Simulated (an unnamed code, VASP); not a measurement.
**AsPt2: VASP beside the unnamed code**

```xyz
6
Lattice="3.5676 0.0000 0.0000 0.0000 6.9740 0.0000 0.0000 0.0000 4.1165" Properties=species:S:1:pos:R:3 pbc="T T T"
As    0.0000    0.0000    0.0000
As    1.7838    3.4870    2.0582
Pt    0.8896    2.3396    0.0000
Pt    2.6780    4.6344    0.0000
Pt    2.6734    1.1474    2.0582
Pt    0.8942    5.8266    2.0582
```

Alike in both runs: functional PBE; k mesh 10 × 6 × 10; occupations gaussian, width 0.1 eV; no spin polarisation.

The unnamed code relaxed the structure, and its values are those at the end. VASP's run is a single point on that final structure, the one shown.

|  | VASP | unnamed code |
| --- | --- | --- |
| version | VASP 6.6.1 | unnamed code |
| potentials or method | VASP PAW PBE potentials, release 64 (As, Pt) | scalar-relativistic, plane waves, PAW |
| plane-wave cutoff (eV) | 520 | 420 |
| valence electrons in the cell | 50 | 102 |

```tsv
	VASP	unnamed code	unnamed code less VASP
gap on the k mesh at the Fermi level (eV)	none	none	-
pressure (GPa)	0.0	0.0	-0.02
```

A gap of «none» marks a metal or a gap that the smearing closes. The functional is the same, so the differences come from potentials, cutoffs and numerics. VASP's potentials hold 50 valence electrons a cell and the unnamed code's 102, so a difference there can come from the potentials and not from the codes.

Neither program's run includes spin-orbit coupling.

How long it took:

- unnamed code: 227 s of wall time on 1 thread of an Intel Xeon Platinum 8488C (Sapphire Rapids), started by `dft run input.yaml --threads 1 --pin off --max-ram 2560MiB --backend cpu --events-out ev --progress --plain --runs-dir out`.

Each time is that of a single run on a host shared with other jobs, which can slow it. The unnamed code's time covers its whole relaxation, of 6 steps. The unnamed code was a development build. These times show the scale of the cost.
